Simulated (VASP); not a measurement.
# Zn2CdO3 (P6_3/mmc) in VASP: further runs

Zn2CdO3 is run at these levels: PBE; tasks: single point.

Program: VASP 6.6.1. These are calculated values, not measurements. Logs are shortened: lines on timing, memory, paths and dates and some standing lists are left out, and cuts for length are marked.

### 1 The cell of the first run

The structure is hexagonal, space group P6_3/mmc (No. 194). Conventional cell: a = 6.105 Å, b = 6.105 Å, c = 5.765 Å, α = 90.00°, β = 90.00°, γ = 120.00°. Zn (site symmetry -6m2) has 5 Cd at 2.88 to 3.52 Å and 12 O at 3.07 to 3.54 Å and 6 Zn at 3.81 Å within 3.9 Å. Within 2.7 Å of Zn (site symmetry -3m) lie 6 O at 2.06 Å. Within 2.7 Å of Cd (site symmetry -6m2) lie 3 O at 2.05 Å. Within 2.7 Å of O (site symmetry mm2) lie 1 Cd at 2.05 Å and 2 Zn at 2.06 Å and 2 O at 2.55 Å.

The cell was generated, and may not be a known phase.

### 2 Single point, PBE, collinear spin, ferromagnetic start

Contents of INCAR:

```
ALGO = Normal
EDIFF = 1E-6
ENCUT = 520
GGA = PE
ISIF = 2
ISMEAR = 0
ISPIN = 2
KPAR = 2
LASPH = True
LCHARG = True
LORBIT = 11
LREAL = False
LVHAR = True
LWAVE = False
MAGMOM = 0 0 0 0 0 0 1 1 1 1 1 1
NBANDS = 70
NELM = 150
PREC = Accurate
SIGMA = 0.1
```

Contents of KPOINTS:

```
k-points
0
Gamma
  3 3 4
```

Contents of POSCAR:

```
Zn2CdO3
1.0
    6.1053142966      0.0000000000      0.0000000000
   -3.0526571483      5.2873572789      0.0000000000
    0.0000000000      0.0000000000      5.7653252142
Zn Cd O
4 2 6
Direct
    0.3333333333      0.6666666667      0.2500000000
    0.6666666667      0.3333333333      0.7500000000
    0.0000000000      0.0000000000      0.5000000000
    0.0000000000      0.0000000000      0.0000000000
    0.6666666667      0.3333333333      0.2500000000
    0.3333333333      0.6666666667      0.7500000000
    0.8607208997      0.7214417993      0.2500000000
    0.1392791003      0.2785582007      0.7500000000
    0.1392791003      0.8607208997      0.7500000000
    0.2785582007      0.1392791003      0.2500000000
    0.8607208997      0.1392791003      0.2500000000
    0.7214417993      0.8607208997      0.7500000000
```

Potentials or basis: VASP PAW PBE potentials, release 64 (Zn, Cd, O).

Run with:

```sh
$ cat potpaw_PBE.64/Zn/POTCAR potpaw_PBE.64/Cd/POTCAR potpaw_PBE.64/O/POTCAR > POTCAR
$ mpirun -np 2 vasp_std > vasp.out
```

OUTCAR:

```text
EDIFF = 1E-6
   ENCUT = 520
   GGA = PE
   ISIF = 2
   ISMEAR = 0
   ISPIN = 2
   LASPH = True
   LORBIT = 11
   LREAL = False
   NELM = 150
   PREC = Accurate

 ion  position               nearest neighbor table
   1  0.333  0.667  0.250-   6 2.88   6 2.88
   2  0.667  0.333  0.750-   5 2.88   5 2.88
   3  0.000  0.000  0.500-   9 2.06  11 2.06   7 2.06   8 2.06  10 2.06  12 2.06   4 2.88   4 2.88

   4  0.000  0.000  0.000-   9 2.06  11 2.06   7 2.06   8 2.06  10 2.06  12 2.06   3 2.88   3 2.88

   5  0.667  0.333  0.250-   7 2.05  11 2.05  10 2.05   2 2.88   2 2.88
   6  0.333  0.667  0.750-   8 2.05   9 2.05  12 2.05   1 2.88   1 2.88
   7  0.861  0.721  0.250-   5 2.05   4 2.06   3 2.06
   8  0.139  0.279  0.750-   6 2.05   4 2.06   3 2.06
   9  0.139  0.861  0.750-   6 2.05   4 2.06   3 2.06
  10  0.279  0.139  0.250-   5 2.05   4 2.06   3 2.06
  11  0.861  0.139  0.250-   5 2.05   4 2.06   3 2.06
  12  0.721  0.861  0.750-   6 2.05   4 2.06   3 2.06

  LATTYP: Found a hexagonal cell.
 ALAT       =     6.1053142966
 C/A-ratio  =     0.9443125995

  Lattice vectors:

 A1 = (   6.1053142966,   0.0000000000,   0.0000000000)
 A2 = (  -3.0526571483,   5.2873572789,   0.0000000000)
 A3 = (   0.0000000000,   0.0000000000,   5.7653252142)

Analysis of symmetry for initial positions (statically):
=====================================================================
 Subroutine PRICEL returns:
 Original cell was already a primitive cell.

 Routine SETGRP: Setting up the symmetry group for a
 hexagonal supercell.

 Subroutine GETGRP returns: Found 24 space group operations
 (whereof 12 operations were pure point group operations)
 out of a pool of 24 trial point group operations.

The static configuration has the point symmetry D_3d.
 The point group associated with its full space group is D_6h.

Analysis of symmetry for dynamics (positions and initial velocities):
=====================================================================
 Subroutine PRICEL returns:
 Original cell was already a primitive cell.

 Routine SETGRP: Setting up the symmetry group for a
 hexagonal supercell.

 Subroutine GETGRP returns: Found 24 space group operations
 (whereof 12 operations were pure point group operations)
 out of a pool of 24 trial point group operations.

The dynamic configuration has the point symmetry D_3d.
 The point group associated with its full space group is D_6h.

Analysis of structural, dynamic, and magnetic symmetry:
=====================================================================
 Subroutine PRICEL returns:
 Original cell was already a primitive cell.

 Routine SETGRP: Setting up the symmetry group for a
 hexagonal supercell.

 Subroutine GETGRP returns: Found 24 space group operations
 (whereof 12 operations were pure point group operations)
 out of a pool of 24 trial point group operations.

The overall configuration has the point symmetry D_3d.
 The point group associated with its full space group is D_6h.

 Subroutine INISYM returns: Found 24 space group operations
 (whereof 12 operations are pure point group operations),
 and found     1 'primitive' translations

----------------------------------------------------------------------------------------

                                     Primitive cell

  volume of cell :     186.1103

  direct lattice vectors                    reciprocal lattice vectors
     6.105314297  0.000000000  0.000000000     0.163791732  0.094565200  0.000000000
    -3.052657148  5.287357279  0.000000000     0.000000000  0.189130401  0.000000000
     0.000000000  0.000000000  5.765325214     0.000000000  0.000000000  0.173450753

  length of vectors
     6.105314297  6.105314297  5.765325214     0.189130401  0.189130401  0.173450753

  position of ions in fractional coordinates (direct lattice)
     0.333333333  0.666666667  0.250000000
     0.666666667  0.333333333  0.750000000
     0.000000000  0.000000000  0.500000000
     0.000000000  0.000000000  0.000000000
     0.666666667  0.333333333  0.250000000
     0.333333333  0.666666667  0.750000000
     0.860720900  0.721441799  0.250000000
     0.139279100  0.278558201  0.750000000
     0.139279100  0.860720900  0.750000000
     0.278558201  0.139279100  0.250000000
     0.860720900  0.139279100  0.250000000
     0.721441799  0.860720900  0.750000000

  ion indices of the primitive-cell ions
   primitive index   ion index
                 1           1
                 2           2
                 3           3
                 4           4
                 5           5
                 6           6
                 7           7
[... 28 lines left out ...]
 ===========================================

 Found      9 irreducible k-points:

 Following reciprocal coordinates:
            Coordinates               Weight
  0.000000  0.000000  0.000000      1.000000
  0.333333  0.000000  0.000000      6.000000
  0.333333  0.333333  0.000000      2.000000
  0.000000  0.000000  0.250000      2.000000
  0.333333  0.000000  0.250000     12.000000
  0.333333  0.333333  0.250000      4.000000
  0.000000  0.000000  0.500000      1.000000
  0.333333  0.000000  0.500000      6.000000
  0.333333  0.333333  0.500000      2.000000
   k-points           NKPTS =      9   k-points in BZ     NKDIM =      9   number of bands    NBANDS=     70
   number of dos      NEDOS =    301   number of ions     NIONS =     12
   total plane-waves  NPLWV = 110592
   dimension x,y,z NGX =    48 NGY =   48 NGZ =   48
   dimension x,y,z NGXF=    96 NGYF=   96 NGZF=   96
   ions per type =               4   2   6
   NGX,Y,Z   is equivalent  to a cutoff of  13.07, 13.07, 13.84 a.u.
   NGXF,Y,Z  is equivalent  to a cutoff of  26.14, 26.14, 27.68 a.u.
 SYSTEM =  unknown system
   PREC   = accura    normal or accurate (medium, high low for compatibility)
   ISTART =      0    job   : 0-new  1-cont  2-samecut
   ICHARG =      2    charge: 1-file 2-atom 10-const
   ISPIN  =      2    spin polarized calculation?
   LNONCOLLINEAR =      F non collinear calculations
   LSORBIT =      F    spin-orbit coupling
   LASPH  =      T    aspherical Exc in radial PAW
   ENCUT  =  520.0 eV  38.22 Ry    6.18 a.u.  11.35 11.35 10.72*2*pi/ulx,y,z
   NELM   =    150;   NELMIN=  2; NELMDL= -5     # of ELM steps
   EDIFF  = 0.1E-05   stopping-criterion for ELM
   LREAL  =      F    real-space projection
   EDIFFG = 0.1E-04   stopping-criterion for IOM
   NSW    =      0    number of steps for IOM
   IBRION =     -1    ionic relax: 0-MD 1-quasi-New 2-CG
   NFREE  =      0    steps in history (QN), initial steepest desc. (CG)
   ISIF   =      2    stress and relaxation
   ISYM   =      2    0-nonsym 1-usesym 2-fastsym
   POTIM  = 0.5000    time-step for ionic-motion
   TEBEG  =    0.0;   TEEND  =   0.0 temperature during run
   PSTRESS=    0.0 pullay stress
   NELECT =     108.0000    total number of electrons
   NUPDOWN=      -1.0000    fix difference up-down
   EMIN   =  10.00;   EMAX   =-10.00  energy-range for DOS
   EFERMI =   0.00;   METHOD = LEGACY
   ISMEAR =     0;   SIGMA  =   0.10  broadening in eV -4-tet -1-fermi 0-gaus
   EFERMI_NEDOS =   21; number of points for ismear=-14 and -15
   IALGO  =     38    algorithm
   IMIX   =      4    mixing-type and parameters
     AMIX     =   0.40;   BMIX     =  1.00
     AMIX_MAG =   1.60;   BMIX_MAG =  1.00
  volume/ion in A,a.u.               =      15.51       104.66
  Fermi-wavevector in a.u.,A,eV,Ry     =   1.365503  2.580426 25.369393  1.864598
  Thomas-Fermi vector in A             =   2.491725
   LORBIT       =     11    0 simple, 1 ext, 2 COOP (PROOUT), +10 PAW based schemes
   GGA     = PE    functional components
   LHFCALC =     F    Hartree Fock is set to
   AEXX    =    0.0000 exact exchange contribution
   IVDW    =     0    specifies the selected vdW correction
   LEPSILON=     F    determine dielectric tensor
   LRPA    =     F    only Hartree local field effects (RPA)
 spin polarized calculation
 Gauss-broadening in eV      SIGMA  =   0.10
  energy-cutoff  :      520.00
  volume of cell :      186.11
 maximum number of plane-waves:      5031
 NGX is ok and might be reduce to    48

 number of electron     108.0000032 magnetization       0.8443608

 number of electron     108.0000033 magnetization      -1.9131680

 Free energy of the ion-electron system (eV)
  ---------------------------------------------------
  ext. energy  EPLUGINS =         0.00000000
  ---------------------------------------------------
  free energy    TOTEN  =       -39.14954715 eV

  energy without entropy =      -39.10593233  energy(sigma->0) =      -39.12773974

 E-fermi :   0.2188     XC(G=0):  -9.9828

 val. band max:        0.1977539679   @ k =   0.3333   0.0000   0.5000
 cond. band min:       0.2580316247   @ k =   0.3333   0.0000   0.0000
 fundamental gap:      0.0602776568
 Fermi energy:         0.2187830916

 spin component 1

 k-point     1 :       0.0000    0.0000    0.0000
  band No.  band energies     occupation
      1     -17.1938      1.00000
      2     -16.6699      1.00000
      3     -16.0992      1.00000
      4     -16.0992      1.00000
      5     -16.0351      1.00000
      6     -16.0351      1.00000
[... 610 lines left out ...]
     65       9.0022      0.00000
     66       9.0022      0.00000
 Fermi energy:         0.2187830916

 spin component 2

 k-point     1 :       0.0000    0.0000    0.0000
  band No.  band energies     occupation
      1     -17.5872      1.00000
      2     -17.0895      1.00000
      3     -16.5307      1.00000
      4     -16.5307      1.00000
      5     -16.4698      1.00000
      6     -16.4698      1.00000
[... 610 lines left out ...]
     65       8.9415      0.00000
     66       8.9415      0.00000
 [bands above 66 left out]

------------------------ aborting loop because EDIFF is reached ----------------------------------------

  FORCE on cell =-STRESS in cart. coord.  units (eV):
  Direction    XX          YY          ZZ          XY          YZ          ZX
  --------------------------------------------------------------------------------------
  -------------------------------------------------------------------------------------
  Total        1.7307166      1.7307166      0.2054043     -0.0000000      0.0000000      0.0000000
  in kB       14.8993065     14.8993065      1.7682744     -0.0000000      0.0000000      0.0000000
  external PRESSURE =      10.5222958 kB  Pullay stress =       0.0000000 kB

 VOLUME and BASIS-vectors are now :
 -----------------------------------------------------------------------------
  energy-cutoff  :      520.00
  volume of cell :      186.11
      direct lattice vectors                 reciprocal lattice vectors
     6.105314297  0.000000000  0.000000000     0.163791732  0.094565200  0.000000000
    -3.052657148  5.287357279  0.000000000     0.000000000  0.189130401  0.000000000
     0.000000000  0.000000000  5.765325214     0.000000000  0.000000000  0.173450753

 POSITION                                       TOTAL-FORCE (eV/Angst)
 -----------------------------------------------------------------------------------
     -0.00000      3.52490      1.44133        -0.000000      0.000000     -0.000000
      3.05266      1.76245      4.32399        -0.000000     -0.000000     -0.000000
      0.00000      0.00000      2.88266        -0.000000      0.000000     -0.000000
      0.00000      0.00000      0.00000        -0.000000      0.000000     -0.000000
      3.05266      1.76245      1.44133        -0.000000     -0.000000     -0.000000
     -0.00000      3.52490      4.32399        -0.000000      0.000000     -0.000000
      3.05266      3.81452      1.44133         0.000000      0.170884     -0.000000
     -0.00000      1.47284      4.32399        -0.000000     -0.170884      0.000000
     -1.77714      4.55094      4.32399        -0.147990      0.085442     -0.000000
      1.27551      0.73642      1.44133        -0.147990     -0.085442      0.000000
      4.82980      0.73642      1.44133         0.147990     -0.085442      0.000000
      1.77714      4.55094      4.32399         0.147990      0.085442     -0.000000
 -----------------------------------------------------------------------------------
    total drift:                                0.000000     -0.000000      0.000000

  FREE ENERGIE OF THE ION-ELECTRON SYSTEM (eV)
  ---------------------------------------------------
  free  energy   TOTEN  =       -39.1495471521 eV

  energy  without entropy=      -39.1059323300  energy(sigma->0) =      -39.12773974

 total charge

# of ion       s       p       d       tot
------------------------------------------
    1        0.627   0.085   9.764  10.477
    2        0.627   0.085   9.764  10.477
    3        0.425   0.460   9.833  10.718
    4        0.425   0.460   9.833  10.718
    5        0.445   0.375   9.552  10.373
    6        0.445   0.375   9.552  10.373
    7        1.581   3.316   0.000   4.897
    8        1.581   3.316   0.000   4.897
    9        1.581   3.316   0.000   4.897
   10        1.581   3.316   0.000   4.897
   11        1.581   3.316   0.000   4.897
   12        1.581   3.316   0.000   4.897
--------------------------------------------------
tot         12.484  21.736  58.299  92.519

 magnetization (x)

# of ion       s       p       d       tot
------------------------------------------
    1       -0.022   0.004  -0.000  -0.018
    2       -0.022   0.004  -0.000  -0.018
    3        0.009   0.009  -0.084  -0.066
    4        0.009   0.009  -0.084  -0.066
    5        0.010  -0.007  -0.046  -0.043
    6        0.010  -0.007  -0.046  -0.043
    7       -0.003  -0.236   0.000  -0.240
    8       -0.003  -0.236   0.000  -0.240
    9       -0.003  -0.236   0.000  -0.240
   10       -0.003  -0.236   0.000  -0.240
   11       -0.003  -0.236   0.000  -0.240
   12       -0.003  -0.236   0.000  -0.240
--------------------------------------------------
tot         -0.027  -1.405  -0.263  -1.695
```

Run time: 2.4 min. Hardware: 2 MPI ranks of Intel Xeon Platinum 8488C (Sapphire Rapids), shared host; peak memory 0.49 GiB.

What came out:

```yaml
Free_energy: -39.1495 eV
Pressure: 1.1 GPa
Largest_force: 0.171 eV/Å
Net_moment: -1.91 μB per cell
Site_moments: Zn -0.02, -0.07 (each value once); Cd -0.04; O -0.24 μB
Valence_electrons_inside_the_program's_atomic_spheres: Zn 10.48, 10.72 (each value once); Cd 10.37; O 4.90
```

Forces on the atoms (eV/Å):
```
Zn   0.000  0.000  0.000
Zn   0.000  0.000  0.000
Zn   0.000  0.000  0.000
Zn   0.000  0.000  0.000
Cd   0.000  0.000  0.000
Cd   0.000  0.000  0.000
O    0.000  0.171  0.000
O    0.000 -0.171  0.000
O   -0.148  0.085  0.000
O   -0.148 -0.085  0.000
O    0.148 -0.085  0.000
O    0.148  0.085  0.000
```

Caveat: the k points lie up to 0.40 Å⁻¹ apart; a moment this small can come from the mesh or the smearing.

(Continued in part 2 of 2.)
